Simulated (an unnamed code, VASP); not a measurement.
**Sc5Al in VASP and in the unnamed code**

INCAR

```
PREC = Accurate
ENCUT = 600
EDIFF = 1E-6
ISMEAR = 0
SIGMA = 0.1
LREAL = F
LASPH = T
NELM = 60
ALGO = Normal
ISIF = 3
LWAVE = F
LCHARG = F
GGA = PE
IBRION = 2
NSW = 90
EDIFFG = -0.04
```

KPOINTS

```
regular mesh
0
Gamma
  6 6 2
```

POSCAR

```
Sc5Al
1.0
    2.9521615200      0.0000000000      0.0000000000
   -1.4760807600      2.5566468700      0.0000000000
    0.0000000000      0.0000000000     14.2944913900
Sc Al
5 1
Direct
    0.3333333300      0.6666666700      0.6666666700
    0.3333333300      0.6666666700      0.3333333300
    0.6666666700      0.3333333300      0.8333333300
    0.6666666700      0.3333333300      0.1666666700
    0.6666666700      0.3333333300      0.5000000000
    0.3333333300      0.6666666700      0.0000000000
```

Input for the unnamed code:

```yaml
crystal:
  lattice:
    - [2.95216152, 0.0, 0.0]
    - [-1.47608076, 2.55664687, 0.0]
    - [0.0, 0.0, 14.29449139]
  atoms:
    - { symbol: Sc, position: [0.33333333, 0.66666667, 0.66666667] }
    - { symbol: Sc, position: [0.33333333, 0.66666667, 0.33333333] }
    - { symbol: Sc, position: [0.66666667, 0.33333333, 0.83333333] }
    - { symbol: Sc, position: [0.66666667, 0.33333333, 0.16666667] }
    - { symbol: Sc, position: [0.66666667, 0.33333333, 0.5] }
    - { symbol: Al, position: [0.33333333, 0.66666667, 0.0] }
basis:
  ecutwfc: 420
kpoints:
  mp_grid: { grid: [6, 6, 2] }
hamiltonian:
  xc: pbe
scf:
  occupations: { method: gaussian, width: 0.1 }
  lower_state_search: "off"
output:
  forces: true
  stress: true
  eigenvalues: true
relax:
  adjacent_minimum: "off"
  f_tol: 0.04
  max_steps: 70
  cell: { stress_tol: 0.4 }
```

Alike in both runs: task relaxation of cell and atoms; functional PBE; k mesh 6 × 6 × 2; occupations gaussian, width 0.1 eV; no spin polarisation.

|  | VASP | unnamed code |
| --- | --- | --- |
| version | VASP 6.6.1 | unnamed code |
| potentials or method | VASP PAW PBE potentials, release 64 (Sc_sv, Al), cutoff 600 eV | scalar-relativistic, plane waves, PAW |
| valence electrons in the cell | 58 | 58 |

VASP gave:

```
gap on the k mesh at the Fermi level, each at its own relaxed structure (eV) : none
relaxed volume (Å³/atom)                                                     : 23.52
relaxed cell length with the largest relative difference (Å)                 : 15.252
```

Q: Which values does the unnamed code return?

A: gap on the k mesh at the Fermi level, each at its own relaxed structure (eV): none; relaxed volume (Å³/atom): 23.41; relaxed cell length with the largest relative difference (Å): 15.210.

A gap of «none» marks a metal or a gap that the smearing closes.

The k mesh is coarse, so the values compare programs but aren't converged. Noted on VASP's run: the volume moved by over 15 %.

Time and hardware:

- unnamed code: 28 s of wall time on 1 thread of an Arm Neoverse V1, started by `dft run input.yaml --threads 1 --pin off --max-ram 2560MiB --backend cpu --events-out ev --progress --plain --runs-dir out`.

Each time is that of a single run on a host shared with other jobs, which can slow it. The unnamed code's time covers its whole relaxation, of 5 steps. The unnamed code was a development build. These times show the scale of the cost.
